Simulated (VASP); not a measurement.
# MgS (Imm2) in VASP: single point with PBEsol

Aim: the single point of MgS with PBEsol.

Program: VASP 6.6.1. These are calculated values, not measurements. Logs are shortened: lines on timing, memory, paths and dates and some standing lists are left out, and cuts for length are marked.

## (1) The cell of the first run

It takes space group Imm2 (No. 44, orthorhombic). Conventional cell: a = 3.976 Å, b = 4.013 Å, c = 5.676 Å, α = 90.00°, β = 90.00°, γ = 90.00°. Mg (site symmetry mm2) has 4 S at 2.44 to 2.46 Å within 3.2 Å. S (site symmetry mm2) has 4 Mg at 2.44 to 2.46 Å within 3.2 Å.

## (2) Single point, PBEsol

File INCAR:

```
SYSTEM = MgS
ALGO     = Normal         ! electronic algorithm
EDIFF    = 1E-6           ! SCF threshold, eV
ENCUT    = 600            ! plane-wave cutoff, eV
GGA      = PS             ! functional
GGA_COMPAT= .False.      
ISIF     = 2              ! what is computed and relaxed
ISMEAR   = 0              ! smearing method
LASPH    = .True.         ! aspherical terms in the spheres
LCHARG   = .True.         ! write CHGCAR
LELF     = .True.         ! ELF
LREAL    = .False.        ! projectors in reciprocal space
LVHAR    = .True.       
LWAVE    = .False.        ! write WAVECAR
NBANDS   = 16             ! bands
NELM     = 120            ! most SCF steps
PREC     = Accurate       ! precision mode
SIGMA    = 0.1            ! smearing width, eV
```

File KPOINTS:

```
k-points
0
Gamma
  4 4 4
  0 0 0
```

File POSCAR:

```
MgS
1.0
    4.0132672486      0.0000000000      0.0000000000
    0.0000000000      5.6756169725      0.0000000000
    0.0000000000      0.0000000000      3.9762853872
Mg S
2 2
Direct
    0.0000000000      0.0000000000      0.0000000000
    0.5000000000      0.5000000000      0.5000000000
    0.0000000000      0.2500000000      0.5000000000
    0.5000000000      0.7500000000      0.0000000000
```

Potentials or basis: VASP PAW PBE potentials, release 64 (Mg, S).

Command:

```sh
$ cat potpaw_PBE.64/Mg/POTCAR potpaw_PBE.64/S/POTCAR > POTCAR
$ mpirun -np 1 vasp_std > vasp.out
```

OUTCAR:

```text
SYSTEM = MgS
   EDIFF = 1E-6
   ENCUT = 600
   GGA = PS
   ISIF = 2
   ISMEAR = 0
   LASPH = .True.
   LREAL = .False.
   NELM = 120
   PREC = Accurate

 ion  position               nearest neighbor table
   1  0.000  0.000  0.000-   3 2.44   3 2.44   4 2.46   4 2.46
   2  0.500  0.500  0.500-   4 2.44   4 2.44   3 2.46   3 2.46
   3  0.000  0.250  0.500-   1 2.44   1 2.44   2 2.46   2 2.46
   4  0.500  0.750  0.000-   2 2.44   2 2.44   1 2.46   1 2.46

  LATTYP: Found a simple orthorhombic cell.
 ALAT       =     3.9762853872
 B/A-ratio  =     1.0093006054
 C/A-ratio  =     1.4273666047

  Lattice vectors:

 A1 = (   0.0000000000,   0.0000000000,   3.9762853872)
 A2 = (   4.0132672486,   0.0000000000,   0.0000000000)
 A3 = (   0.0000000000,   5.6756169725,   0.0000000000)

Analysis of symmetry for initial positions (statically):
=====================================================================
 Subroutine PRICEL returns following result:

  LATTYP: Found a body centered orthorhombic cell.
 ALAT       =     3.9762853872
 B/A-ratio  =     1.0093006054
 C/A-ratio  =     1.4273666047

  Lattice vectors:

 A1 = (  -2.0066336243,  -2.8378084863,  -1.9881426936)
 A2 = (   2.0066336243,  -2.8378084863,   1.9881426936)
 A3 = (  -2.0066336243,   2.8378084863,   1.9881426936)

   2 primitive cells build up your supercell.

 Routine SETGRP: Setting up the symmetry group for a
 simple orthorhombic supercell.

 Subroutine GETGRP returns: Found  4 space group operations
 (whereof  4 operations were pure point group operations)
 out of a pool of  8 trial point group operations.

The static configuration has the point symmetry C_2v.

Analysis of symmetry for dynamics (positions and initial velocities):
=====================================================================
 Subroutine PRICEL returns following result:

  LATTYP: Found a body centered orthorhombic cell.
 ALAT       =     3.9762853872
 B/A-ratio  =     1.0093006054
 C/A-ratio  =     1.4273666047

  Lattice vectors:

 A1 = (  -2.0066336243,  -2.8378084863,  -1.9881426936)
 A2 = (   2.0066336243,  -2.8378084863,   1.9881426936)
 A3 = (  -2.0066336243,   2.8378084863,   1.9881426936)

   2 primitive cells build up your supercell.

 Routine SETGRP: Setting up the symmetry group for a
 simple orthorhombic supercell.

 Subroutine GETGRP returns: Found  4 space group operations
 (whereof  4 operations were pure point group operations)
 out of a pool of  8 trial point group operations.

The dynamic configuration has the point symmetry C_2v.

 Subroutine INISYM returns: Found  4 space group operations
 (whereof  4 operations are pure point group operations),
 and found     2 'primitive' translations

----------------------------------------------------------------------------------------

                                     Primitive cell

  volume of cell :      45.2855

  direct lattice vectors                    reciprocal lattice vectors
    -2.006633624 -2.837808486 -1.988142694    -0.249173538 -0.176192299  0.000000000
     2.006633624 -2.837808486  1.988142694     0.000000000 -0.176192299  0.251491003
    -2.006633624  2.837808486  1.988142694    -0.249173538  0.000000000  0.251491003

  length of vectors
     4.004053805  4.004053805  4.004053805     0.305174013  0.307069130  0.354027085

  position of ions in fractional coordinates (direct lattice)
     0.000000000  0.000000000  0.000000000
     0.750000000  0.250000000  0.500000000

  ion indices of the primitive-cell ions
   primitive index   ion index
                 1           1
                 2           3

----------------------------------------------------------------------------------------

 KPOINTS: k-points

Automatic generation of k-mesh.
 Grid dimensions read from file:
 generate k-points for:    4    4    4

 Generating k-lattice:

  Cartesian coordinates                     Fractional coordinates (reciprocal lattice)
     0.062293385  0.000000000  0.000000000     0.250000000  0.000000000  0.000000000
     0.000000000  0.044048075  0.000000000     0.000000000  0.250000000  0.000000000
     0.000000000  0.000000000  0.062872751     0.000000000  0.000000000  0.250000000

  Length of vectors
     0.062293385  0.044048075  0.062872751

  Shift w.r.t. Gamma in fractional coordinates (k-lattice)
     0.000000000  0.000000000  0.000000000

 Subroutine IBZKPT returns following result:
 ===========================================

 Found     27 irreducible k-points:

 Following reciprocal coordinates:
            Coordinates               Weight
  0.000000  0.000000  0.000000      1.000000
  0.250000  0.000000  0.000000      2.000000
  0.500000  0.000000  0.000000      1.000000
  0.000000  0.250000  0.000000      2.000000
  0.250000  0.250000  0.000000      4.000000
  0.500000  0.250000  0.000000      2.000000
[... 16 lines left out ...]
  0.250000  0.250000  0.500000      4.000000
  0.500000  0.250000  0.500000      2.000000
 [... further k-points ...]
   k-points           NKPTS =     27   k-points in BZ     NKDIM =     27   number of bands    NBANDS=     16
   number of dos      NEDOS =    301   number of ions     NIONS =      4
   total plane-waves  NPLWV =  49152
   dimension x,y,z NGX =    32 NGY =   48 NGZ =   32
   dimension x,y,z NGXF=    64 NGYF=   96 NGZF=   64
   ions per type =               2   2
   NGX,Y,Z   is equivalent  to a cutoff of  13.26, 14.06, 13.38 a.u.
   NGXF,Y,Z  is equivalent  to a cutoff of  26.51, 28.12, 26.76 a.u.
 SYSTEM =  MgS
   PREC   = accura    normal or accurate (medium, high low for compatibility)
   ISTART =      0    job   : 0-new  1-cont  2-samecut
   ICHARG =      2    charge: 1-file 2-atom 10-const
   ISPIN  =      1    spin polarized calculation?
   LNONCOLLINEAR =      F non collinear calculations
   LSORBIT =      F    spin-orbit coupling
   LASPH  =      T    aspherical Exc in radial PAW
   ENCUT  =  600.0 eV  44.10 Ry    6.64 a.u.   8.02 11.34  7.94*2*pi/ulx,y,z
   NELM   =    120;   NELMIN=  2; NELMDL= -5     # of ELM steps
   EDIFF  = 0.1E-05   stopping-criterion for ELM
   LREAL  =      F    real-space projection
   EDIFFG = 0.1E-04   stopping-criterion for IOM
   NSW    =      0    number of steps for IOM
   IBRION =     -1    ionic relax: 0-MD 1-quasi-New 2-CG
   NFREE  =      0    steps in history (QN), initial steepest desc. (CG)
   ISIF   =      2    stress and relaxation
   ISYM   =      2    0-nonsym 1-usesym 2-fastsym
   POTIM  = 0.5000    time-step for ionic-motion
   TEBEG  =    0.0;   TEEND  =   0.0 temperature during run
   PSTRESS=    0.0 pullay stress
   NELECT =      16.0000    total number of electrons
   NUPDOWN=      -1.0000    fix difference up-down
   EMIN   =  10.00;   EMAX   =-10.00  energy-range for DOS
   EFERMI =   0.00;   METHOD = LEGACY
   ISMEAR =     0;   SIGMA  =   0.10  broadening in eV -4-tet -1-fermi 0-gaus
   EFERMI_NEDOS =   21; number of points for ismear=-14 and -15
   IALGO  =     38    algorithm
   IMIX   =      4    mixing-type and parameters
     AMIX     =   0.40;   BMIX     =  1.00
     AMIX_MAG =   1.60;   BMIX_MAG =  1.00
  volume/ion in A,a.u.               =      22.64       152.80
  Fermi-wavevector in a.u.,A,eV,Ry     =   0.918583  1.735871 11.480534  0.843795
  Thomas-Fermi vector in A             =   2.043681
   LORBIT       =      0    0 simple, 1 ext, 2 COOP (PROOUT), +10 PAW based schemes
   GGA     = PS    functional components
   LHFCALC =     F    Hartree Fock is set to
   AEXX    =    0.0000 exact exchange contribution
   IVDW    =     0    specifies the selected vdW correction
   LEPSILON=     F    determine dielectric tensor
   LRPA    =     F    only Hartree local field effects (RPA)
 non-spin polarized calculation
 Gauss-broadening in eV      SIGMA  =   0.10
  energy-cutoff  :      600.00
  volume of cell :       90.57
 maximum number of plane-waves:      3048
   NGX = 17   NGY = 23   NGZ = 15

 number of electron      16.0000000 magnetization

 Free energy of the ion-electron system (eV)
  ---------------------------------------------------
  ext. energy  EPLUGINS =         0.00000000
  ---------------------------------------------------
  free energy    TOTEN  =       -17.82358993 eV

  energy without entropy =      -17.82358993  energy(sigma->0) =      -17.82358993

 E-fermi :   1.5310     XC(G=0):  -8.5829

 val. band max:        1.0373692510   @ k =   0.0000   0.0000   0.0000
 cond. band min:       4.3206394700   @ k =   0.0000   0.0000   0.0000
 fundamental gap:      3.2832702190
 Fermi energy:         1.5310279623

 k-point     1 :       0.0000    0.0000    0.0000
  band No.  band energies     occupation
      1     -10.2576      2.00000
      2      -9.3411      2.00000
      3      -1.8559      2.00000
      4      -0.0498      2.00000
      5       0.0121      2.00000
      6       1.0073      2.00000
[... 8 lines left out ...]
     15      11.7640      0.00000
     16      11.8446      0.00000

 k-point     2 :       0.2500    0.0000    0.0000
  band No.  band energies     occupation
      1     -10.0345      2.00000
      2      -9.3565      2.00000
      3      -1.5199      2.00000
      4      -0.9092      2.00000
      5      -0.3171      2.00000
      6       0.2307      2.00000
[... 8 lines left out ...]
     15      10.4694      0.00000
     16      10.4883      0.00000

 k-point     3 :       0.5000    0.0000    0.0000
  band No.  band energies     occupation
      1      -9.5873      2.00000
      2      -9.5873      2.00000
      3      -1.4512      2.00000
      4      -1.4512      2.00000
      5      -0.4262      2.00000
      6      -0.4262      2.00000
[... 8 lines left out ...]
     15       9.7178      0.00000
     16       9.7178      0.00000

 k-point     4 :       0.0000    0.2500    0.0000
  band No.  band energies     occupation
      1     -10.1396      2.00000
      2      -9.4949      2.00000
      3      -1.5646      2.00000
      4       0.0804      2.00000
      5       0.1392      2.00000
      6       0.3086      2.00000
[... 8 lines left out ...]
     15      10.2828      0.00000
     16      10.8035      0.00000

 k-point     5 :       0.2500    0.2500    0.0000
  band No.  band energies     occupation
      1      -9.9409      2.00000
      2      -9.4616      2.00000
      3      -1.6895      2.00000
      4      -0.8852      2.00000
      5      -0.3351      2.00000
      6       0.3320      2.00000
[... 8 lines left out ...]
     15       9.3996      0.00000
     16      10.2975      0.00000

 k-point     6 :       0.5000    0.2500    0.0000
  band No.  band energies     occupation
      1      -9.5780      2.00000
      2      -9.5780      2.00000
      3      -1.9022      2.00000
      4      -1.9022      2.00000
      5       0.2031      2.00000
      6       0.2031      2.00000
[... 8 lines left out ...]
     15       9.6223      0.00000
     16       9.6223      0.00000
[... 267 lines left out ...]
 k-point    21 :       0.5000    0.0000    0.5000
  band No.  band energies     occupation
      1      -9.3333      2.00000
      2      -9.3333      2.00000
      3      -1.8336      2.00000
      4      -1.8336      2.00000
      5      -0.0419      2.00000
      6      -0.0419      2.00000
[... 8 lines left out ...]
     15      13.1391      0.00000
     16      13.1453      0.00000

 k-point    22 :       0.0000    0.2500    0.5000
  band No.  band energies     occupation
      1      -9.5617      2.00000
      2      -9.5617      2.00000
      3      -1.9017      2.00000
      4      -1.9017      2.00000
      5       0.1992      2.00000
      6       0.1992      2.00000
[... 8 lines left out ...]
     15       9.6334      0.00000
     16       9.6334      0.00000

 k-point    23 :       0.2500    0.2500    0.5000
  band No.  band energies     occupation
      1      -9.4493      2.00000
      2      -9.4493      2.00000
      3      -1.6824      2.00000
      4      -1.6824      2.00000
      5      -0.3219      2.00000
      6      -0.3219      2.00000
[... 8 lines left out ...]
     15      10.2168      0.00000
     16      10.2168      0.00000

 k-point    24 :       0.5000    0.2500    0.5000
  band No.  band energies     occupation
      1      -9.3288      2.00000
      2      -9.3288      2.00000
      3      -1.6526      2.00000
      4      -1.6526      2.00000
      5      -0.3751      2.00000
      6      -0.3751      2.00000
[... 8 lines left out ...]
     15      11.0507      0.00000
     16      11.0507      0.00000

 [... further k-points ...]

------------------------ aborting loop because EDIFF is reached ----------------------------------------

  FORCE on cell =-STRESS in cart. coord.  units (eV):
  Direction    XX          YY          ZZ          XY          YZ          ZX
  --------------------------------------------------------------------------------------
  -------------------------------------------------------------------------------------
  Total       -0.3561797     -0.2184754      0.1925136      0.0000000      0.0000000      0.0000000
  in kB       -6.3007331     -3.8647760      3.4055190      0.0000000      0.0000000      0.0000000
  external PRESSURE =      -2.2533300 kB  Pullay stress =       0.0000000 kB

 VOLUME and BASIS-vectors are now :
 -----------------------------------------------------------------------------
  energy-cutoff  :      600.00
  volume of cell :       90.57
      direct lattice vectors                 reciprocal lattice vectors
     4.013267249  0.000000000  0.000000000     0.249173538  0.000000000  0.000000000
     0.000000000  5.675616973  0.000000000     0.000000000  0.176192299  0.000000000
     0.000000000  0.000000000  3.976285387     0.000000000  0.000000000  0.251491003

 POSITION                                       TOTAL-FORCE (eV/Angst)
 -----------------------------------------------------------------------------------
      0.00000      0.00000      0.00000         0.000000     -0.056292      0.000000
      2.00663      2.83781      1.98814         0.000000     -0.056292     -0.000000
      0.00000      1.41890      1.98814         0.000000      0.056292      0.000000
      2.00663      4.25671      0.00000         0.000000      0.056292      0.000000
 -----------------------------------------------------------------------------------
    total drift:                                0.000000     -0.000114     -0.000000

  FREE ENERGIE OF THE ION-ELECTRON SYSTEM (eV)
  ---------------------------------------------------
  free  energy   TOTEN  =       -17.8235899290 eV

  energy  without entropy=      -17.8235899290  energy(sigma->0) =      -17.82358993
```

It took 32 s on 1 thread of Intel Xeon 8481C, shared host; peak memory 0.23 GiB.

What came out:

| Item | Value |
| --- | --- |
| Free energy | -17.8236 eV |
| Pressure | -0.2 GPa |
| Largest force | 0.056 eV/Å |
| Band gap on the k mesh | 3.28 eV |

Forces in eV/Å, atoms in the order of the input:
```
Mg   0.000 -0.056  0.000
Mg   0.000 -0.056  0.000
S    0.000  0.056  0.000
S    0.000  0.056  0.000
```

Caveat: the PAW data sets were made with another functional, which shifts forces and pressure a little. A k mesh can miss the band edges.
